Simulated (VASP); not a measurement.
# Ga32SiN31 (a cell with a defect) in VASP: single point with PBEsol

Aim: the single point of Ga32SiN31 (a cell with a defect) with PBEsol.

Program: VASP 6.6.1. These are calculated values, not measurements. Logs are shortened: lines on timing, memory, paths and dates and some standing lists are left out, and cuts for length are marked.

### 1 The cell of the first run

The cell holds a defect, 64 atoms: a = 8.996 Å, b = 8.996 Å, c = 8.996 Å, α = 90.00°, β = 90.00°, γ = 90.00°.

### 2 Single point, PBEsol, collinear spin

The input, INCAR:

```
SYSTEM = Ga32SiN31
  PREC = Accurate
  ENCUT = 520
  EDIFF = 1E-6
  ISMEAR = -1
  SIGMA = 0.05
  LREAL = Auto
  LASPH = .True.
  NELM = 200
  ALGO = Normal
  ISIF = 2
  LWAVE = .False.
  LCHARG = .False.
  ISPIN = 2
  MAGMOM = 0 0 0 0 0 0 0 0.2 0 0 0 0 0 0 0 0.2 0 0 0 0 0 0 0 0.2 0 0 0 0 0 0 0 0.2 0 0 0 0 0 0 0 0 0 0 0 0 0 0 0 0 0 0 0 0 0 0 0 0 0 0 0 0 0 0 0 0.2
  LORBIT = 11
  GGA = PS
  NBANDS = 330
  GGA_COMPAT = .False.
```

The input, KPOINTS:

```
regular mesh
0
Gamma
  1 1 1
  0 0 0
```

The input, POSCAR:

```
Ga32SiN31
1.0
    8.9962420000      0.0000000000      0.0000000000
    0.0000000000      8.9962420000      0.0000000000
    0.0000000000      0.0000000000      8.9962420000
Ga N Si
32 31 1
Direct
    0.9999520000      0.9996720000      0.0010270000
    0.0041800000      0.0041580000      0.4988740000
    0.0037270000      0.4983470000      0.0040910000
    0.0010650000      0.4988980000      0.5007970000
    0.4984290000      0.0037480000      0.0040980000
    0.4988050000      0.0016270000      0.5003420000
    0.5008020000      0.5004230000      0.9995220000
    0.4824360000      0.4826120000      0.4834090000
    0.2499740000      0.2499200000      0.0004030000
    0.2460330000      0.2462060000      0.4983400000
    0.2475380000      0.7515880000      0.0031220000
    0.2499290000      0.7498100000      0.4998640000
    0.7517510000      0.2471950000      0.0035720000
    0.7499210000      0.2500580000      0.5000250000
    0.7497580000      0.7494480000      0.9997360000
    0.7696050000      0.7714580000      0.4853800000
    0.2494440000      0.9997060000      0.2499280000
    0.2457530000      0.0045400000      0.7521430000
    0.2466520000      0.4982470000      0.2462810000
    0.2502440000      0.4997320000      0.7496230000
    0.7514030000      0.0030990000      0.2468490000
    0.7498760000      0.0014630000      0.7513120000
    0.7486650000      0.4992620000      0.2502770000
    0.7714980000      0.4833160000      0.7640350000
    0.9997730000      0.2494880000      0.2500460000
    0.0046560000      0.2457570000      0.7522800000
    0.0027950000      0.7513510000      0.2472100000
    0.0011150000      0.7495350000      0.7512690000
    0.4982060000      0.2467930000      0.2462250000
    0.4998450000      0.2502490000      0.7498540000
    0.4992060000      0.7487900000      0.2501430000
    0.4838460000      0.7727930000      0.7634650000
    0.1248530000      0.1248360000      0.1252170000
    0.1249300000      0.1248110000      0.6251250000
    0.1249240000      0.6252440000      0.1253370000
    0.1250490000      0.6250110000      0.6251570000
    0.6251350000      0.1248560000      0.1253790000
    0.6250010000      0.1250850000      0.6251530000
    0.6249770000      0.6249970000      0.1251700000
    0.3747070000      0.3748560000      0.1237010000
    0.3669210000      0.3668550000      0.6251370000
    0.3745470000      0.8754420000      0.1258840000
    0.3655880000      0.8845910000      0.6238430000
    0.8755560000      0.3746090000      0.1261850000
    0.8846230000      0.3654030000      0.6242630000
    0.8749150000      0.8748290000      0.1251530000
    0.8826440000      0.8827450000      0.6273140000
    0.3738690000      0.1246430000      0.3735360000
    0.3745010000      0.1256650000      0.8760850000
    0.3669350000      0.6247080000      0.3674590000
    0.3705850000      0.6257830000      0.8793150000
    0.8753270000      0.1246750000      0.3744840000
    0.8760820000      0.1246810000      0.8766860000
    0.8789910000      0.6245430000      0.3714410000
    0.8831380000      0.6251100000      0.8829470000
    0.1243700000      0.3741930000      0.3737240000
    0.1259200000      0.3745710000      0.8761660000
    0.1246370000      0.8752820000      0.3744930000
    0.1247890000      0.8757390000      0.8764180000
    0.6246610000      0.3670460000      0.3676150000
    0.6257700000      0.3693440000      0.8804710000
    0.6240750000      0.8801460000      0.3703960000
    0.6254560000      0.8830390000      0.8827680000
    0.6230270000      0.6221670000      0.6265360000
```

Potentials or basis: VASP PAW PBE potentials, release 64 (Ga_d, N, Si).

The run is started by

```
$ cat potpaw_PBE.64/Ga_d/POTCAR potpaw_PBE.64/N/POTCAR potpaw_PBE.64/Si/POTCAR > POTCAR
$ mpirun -np 1 vasp_gam > vasp.out
```

OUTCAR:

```text
SYSTEM = Ga32SiN31
   PREC = Accurate
   ENCUT = 520
   EDIFF = 1E-6
   ISMEAR = -1
   LREAL = Auto
   LASPH = .True.
   NELM = 200
   ISIF = 2
   ISPIN = 2
   LORBIT = 11
   GGA = PS

 ion  position               nearest neighbor table
   1  1.000  1.000  0.001-  53 1.94  59 1.94  46 1.94  33 1.94
   2  0.004  0.004  0.499-  34 1.91  47 1.93  58 1.94  52 1.94
   3  0.004  0.498  0.004-  55 1.91  35 1.92  57 1.94  44 1.94
   4  0.001  0.499  0.501-  45 1.94  36 1.94  56 1.95  54 1.96
   5  0.498  0.004  0.004-  63 1.92  37 1.92  49 1.94  42 1.94
   6  0.499  0.002  0.500-  43 1.94  38 1.95  48 1.95  62 1.96
[... 56 lines left out ...]
  63  0.625  0.883  0.883-   5 1.92  32 1.94  22 1.95  15 1.95
  64  0.623  0.622  0.627-   8 2.20  24 2.21  32 2.22  16 2.27

  LATTYP: Found a simple cubic cell.
 ALAT       =     8.9962420000

  Lattice vectors:

 A1 = (   8.9962420000,   0.0000000000,   0.0000000000)
 A2 = (   0.0000000000,   8.9962420000,   0.0000000000)
 A3 = (   0.0000000000,   0.0000000000,   8.9962420000)

Analysis of symmetry for initial positions (statically):
=====================================================================
 Subroutine PRICEL returns:
 Original cell was already a primitive cell.

 Routine SETGRP: Setting up the symmetry group for a
 simple cubic supercell.

 Subroutine GETGRP returns: Found  1 space group operations
 (whereof  1 operations were pure point group operations)
 out of a pool of 48 trial point group operations.

The static configuration has the point symmetry C_1 .

Analysis of symmetry for dynamics (positions and initial velocities):
=====================================================================
 Subroutine PRICEL returns:
 Original cell was already a primitive cell.

 Routine SETGRP: Setting up the symmetry group for a
 simple cubic supercell.

 Subroutine GETGRP returns: Found  1 space group operations
 (whereof  1 operations were pure point group operations)
 out of a pool of 48 trial point group operations.

The dynamic configuration has the point symmetry C_1 .

Analysis of structural, dynamic, and magnetic symmetry:
=====================================================================
 Subroutine PRICEL returns:
 Original cell was already a primitive cell.

 Routine SETGRP: Setting up the symmetry group for a
 simple cubic supercell.

 Subroutine GETGRP returns: Found  1 space group operations
 (whereof  1 operations were pure point group operations)
 out of a pool of 48 trial point group operations.

The overall configuration has the point symmetry C_1 .

 Subroutine INISYM returns: Found  1 space group operations
 (whereof  1 operations are pure point group operations),
 and found     1 'primitive' translations

----------------------------------------------------------------------------------------

                                     Primitive cell

  volume of cell :     728.0872

  direct lattice vectors                    reciprocal lattice vectors
     8.996242000  0.000000000  0.000000000     0.111157526  0.000000000  0.000000000
     0.000000000  8.996242000  0.000000000     0.000000000  0.111157526  0.000000000
     0.000000000  0.000000000  8.996242000     0.000000000  0.000000000  0.111157526

  length of vectors
     8.996242000  8.996242000  8.996242000     0.111157526  0.111157526  0.111157526

  position of ions in fractional coordinates (direct lattice)
     0.999952000  0.999672000  0.001027000
     0.004180000  0.004158000  0.498874000
     0.003727000  0.498347000  0.004091000
     0.001065000  0.498898000  0.500797000
     0.498429000  0.003748000  0.004098000
     0.498805000  0.001627000  0.500342000
[... 56 lines left out ...]
     0.625456000  0.883039000  0.882768000
     0.623027000  0.622167000  0.626536000

  ion indices of the primitive-cell ions
   primitive index   ion index
                 1           1
                 2           2
                 3           3
                 4           4
                 5           5
                 6           6
[... 56 lines left out ...]
                63          63
[... 49 lines left out ...]
   EDIFF  = 0.1E-05   stopping-criterion for ELM
   LREAL  =      T    real-space projection
   EDIFFG = 0.1E-04   stopping-criterion for IOM
   NSW    =      0    number of steps for IOM
   IBRION =     -1    ionic relax: 0-MD 1-quasi-New 2-CG
   NFREE  =      0    steps in history (QN), initial steepest desc. (CG)
   ISIF   =      2    stress and relaxation
   ISYM   =      2    0-nonsym 1-usesym 2-fastsym
   POTIM  = 0.5000    time-step for ionic-motion
   TEBEG  =    0.0;   TEEND  =   0.0 temperature during run
   PSTRESS=    0.0 pullay stress
   NELECT =     575.0000    total number of electrons
   NUPDOWN=      -1.0000    fix difference up-down
   EMIN   =  10.00;   EMAX   =-10.00  energy-range for DOS
   EFERMI =   0.00;   METHOD = LEGACY
   ISMEAR =    -1;   SIGMA  =   0.05  broadening in eV -4-tet -1-fermi 0-gaus
   EFERMI_NEDOS =   21; number of points for ismear=-14 and -15
   IALGO  =     38    algorithm
   IMIX   =      4    mixing-type and parameters
     AMIX     =   0.40;   BMIX     =  1.00
     AMIX_MAG =   1.60;   BMIX_MAG =  1.00
  volume/ion in A,a.u.               =      11.38        76.77
  Fermi-wavevector in a.u.,A,eV,Ry     =   1.513223  2.859577 31.155224  2.289844
  Thomas-Fermi vector in A             =   2.623043
   LORBIT       =     11    0 simple, 1 ext, 2 COOP (PROOUT), +10 PAW based schemes
   GGA     = PS    functional components
   LHFCALC =     F    Hartree Fock is set to
   AEXX    =    0.0000 exact exchange contribution
   IVDW    =     0    specifies the selected vdW correction
   LEPSILON=     F    determine dielectric tensor
   LRPA    =     F    only Hartree local field effects (RPA)
 spin polarized calculation
  energy-cutoff  :      520.00
  volume of cell :      728.09
 maximum number of plane-waves:      9775
 NGX is ok and might be reduce to    70
   NGX = 33   NGY = 33   NGZ = 33

 number of electron     574.9999929 magnetization       0.9597294

 Free energy of the ion-electron system (eV)
  ---------------------------------------------------
  ext. energy  EPLUGINS =         0.00000000
  ---------------------------------------------------
  free energy    TOTEN  =      -409.14390926 eV

  energy without entropy =     -409.09382696  energy(sigma->0) =     -409.11886811

 E-fermi :   6.4871     XC(G=0): -11.9617

 val. band max:        6.3586415884   @ k =   0.0000   0.0000   0.0000
 cond. band min:       6.5755248326   @ k =   0.0000   0.0000   0.0000
 fundamental gap:      0.2168832443
 Fermi energy:         6.4870523708

 spin component 1

 k-point     1 :       0.0000    0.0000    0.0000
  band No.  band energies     occupation
      1     -10.6822      1.00000
      2     -10.0198      1.00000
      3     -10.0023      1.00000
      4      -9.9620      1.00000
      5      -9.9427      1.00000
      6      -9.9341      1.00000
[... 291 lines left out ...]
    298       9.8391      0.00000
    299       9.8948      0.00000
 Fermi energy:         6.4870523708

 spin component 2

 k-point     1 :       0.0000    0.0000    0.0000
  band No.  band energies     occupation
      1     -10.6681      1.00000
      2     -10.0061      1.00000
      3      -9.9813      1.00000
      4      -9.9406      1.00000
      5      -9.9326      1.00000
      6      -9.9178      1.00000
[... 291 lines left out ...]
    298       9.8553      0.00000
    299       9.9074      0.00000
 [bands above 299 left out]

------------------------ aborting loop because EDIFF is reached ----------------------------------------

  FORCE on cell =-STRESS in cart. coord.  units (eV):
  Direction    XX          YY          ZZ          XY          YZ          ZX
  --------------------------------------------------------------------------------------
  -------------------------------------------------------------------------------------
  Total       18.8223522     19.1948522     17.0642403     -0.9072169      1.9881652      2.8410125
  in kB       41.4191412     42.2388384     37.5503641     -1.9963575      4.3750161      6.2517317
  external PRESSURE =      40.4027812 kB  Pullay stress =       0.0000000 kB

 VOLUME and BASIS-vectors are now :
 -----------------------------------------------------------------------------
  energy-cutoff  :      520.00
  volume of cell :      728.09
      direct lattice vectors                 reciprocal lattice vectors
     8.996242000  0.000000000  0.000000000     0.111157526  0.000000000  0.000000000
     0.000000000  8.996242000  0.000000000     0.000000000  0.111157526  0.000000000
     0.000000000  0.000000000  8.996242000     0.000000000  0.000000000  0.111157526

 POSITION                                       TOTAL-FORCE (eV/Angst)
 -----------------------------------------------------------------------------------
      8.99581      8.99329      0.00924         0.000425     -0.001585      0.004927
      0.03760      0.03741      4.48799        -0.030472     -0.029451     -0.010520
      0.03353      4.48325      0.03680         0.005787     -0.009471      0.024226
      0.00958      4.48821      4.50529        -0.008740      0.040708     -0.042954
      4.48399      0.03372      0.03687        -0.014212     -0.002225      0.020771
      4.48737      0.01464      4.50120         0.036104     -0.013774     -0.036462
[... 56 lines left out ...]
      5.62675      7.94403      7.94159         0.004420      0.030840     -0.003423
      5.60490      5.59716      5.63647         0.097242      0.139159     -0.079422
 -----------------------------------------------------------------------------------
    total drift:                                0.004357     -0.002569      0.009766

  FREE ENERGIE OF THE ION-ELECTRON SYSTEM (eV)
  ---------------------------------------------------
  free  energy   TOTEN  =      -409.1439092588 eV

  energy  without entropy=     -409.0938269596  energy(sigma->0) =     -409.11886811

 total charge

# of ion       s       p       d       tot
------------------------------------------
    1        0.789   0.929  10.192  11.910
    2        0.793   0.945  10.202  11.940
    3        0.792   0.948  10.204  11.944
    4        0.783   0.906  10.182  11.872
    5        0.792   0.947  10.204  11.943
    6        0.783   0.907  10.183  11.873
[... 56 lines left out ...]
   63        1.212   2.527   0.000   3.739
   64        0.787   1.125   0.000   1.912
--------------------------------------------------
tot         63.743 109.320 325.974 499.037

 magnetization (x)

# of ion       s       p       d       tot
------------------------------------------
    1       -0.000   0.000   0.000   0.000
    2       -0.000   0.002   0.002   0.004
    3       -0.000   0.000   0.001   0.001
    4       -0.000  -0.001   0.001  -0.001
    5       -0.000   0.001   0.001   0.002
    6       -0.000  -0.001   0.001  -0.001
[... 56 lines left out ...]
   63        0.001   0.013   0.000   0.013
   64        0.006   0.154   0.000   0.160
--------------------------------------------------
tot          0.021   0.592   0.069   0.682
```

Run time: 44 min. Hardware: 1 thread of Intel Xeon 8259CL, shared host; peak memory 1.1 GiB.

What came out:

```yaml
Free_energy: -409.1439 eV
Pressure: 4.0 GPa
Largest_force: 0.326 eV/Å
Net_moment: 0.96 μB per cell
Site_moments: Ga +0.00, -0.00, +0.01, +0.09, +0.02, +0.04 (each value once); N +0.00, +0.01, +0.03, -0.00, +0.02, +0.05, +0.06, +0.04 (each value once); Si +0.16 μB
Valence_electrons_inside_the_program's_atomic_spheres: Ga 11.91, 11.94, 11.87, 11.99, 11.92, 11.93, 11.96, 11.95, 11.98 (each value once); N 3.73, 3.77, 3.76, 3.74, 3.75, 3.72 (each value once); Si 1.91
```

Forces on the atoms (eV/Å):
```
Ga   0.000 -0.002  0.005
Ga  -0.030 -0.029 -0.011
Ga   0.006 -0.009  0.024
Ga  -0.009  0.041 -0.043
Ga  -0.014 -0.002  0.021
Ga   0.036 -0.014 -0.036
Ga   0.007  0.021 -0.032
Ga   0.048  0.051  0.038
Ga  -0.002 -0.004  0.014
Ga  -0.012 -0.010 -0.031
Ga   0.003 -0.049 -0.004
Ga  -0.048 -0.007  0.002
Ga  -0.034  0.006 -0.003
Ga  -0.002 -0.051  0.000
Ga  -0.012 -0.007  0.042
Ga  -0.204 -0.234  0.102
Ga   0.002  0.003 -0.017
Ga  -0.007 -0.020  0.021
Ga  -0.032 -0.009 -0.037
Ga  -0.004  0.041  0.021
Ga  -0.056 -0.039  0.007
Ga   0.014  0.022 -0.006
Ga   0.026  0.051 -0.012
Ga  -0.125  0.019  0.017
Ga   0.008  0.005 -0.014
Ga  -0.015 -0.004  0.018
Ga  -0.036 -0.069  0.002
Ga   0.021  0.015 -0.008
Ga  -0.011 -0.031 -0.035
Ga   0.032 -0.011  0.017
Ga   0.044  0.019 -0.014
Ga   0.030 -0.173  0.003
N    0.003  0.002  0.003
N    0.004  0.009  0.012
N    0.006  0.005 -0.002
N    0.013 -0.002  0.003
N    0.004  0.009 -0.002
N   -0.001  0.012  0.005
N    0.001  0.000  0.002
N   -0.001 -0.004  0.013
N   -0.039 -0.039  0.002
N    0.010  0.007  0.003
N    0.020  0.005  0.000
N    0.000  0.010  0.001
N   -0.009  0.018  0.004
N    0.014  0.017 -0.006
N    0.064  0.069  0.004
N   -0.011  0.015  0.004
N    0.008 -0.004  0.002
N   -0.003  0.013  0.008
N   -0.057  0.044  0.043
N    0.007  0.010  0.017
N    0.018  0.018  0.006
N    0.109  0.026 -0.070
N    0.014  0.001 -0.012
N    0.012 -0.010  0.007
N   -0.007  0.005 -0.002
N    0.012  0.010  0.013
N    0.015  0.021  0.004
N    0.009 -0.015  0.000
N    0.038 -0.040  0.023
N    0.021  0.099 -0.053
N    0.004  0.031 -0.003
Si   0.097  0.139 -0.079
```

Caveat: the k points lie up to 0.70 Å⁻¹ apart; the PAW data sets were made with another functional, which shifts forces and pressure a little.
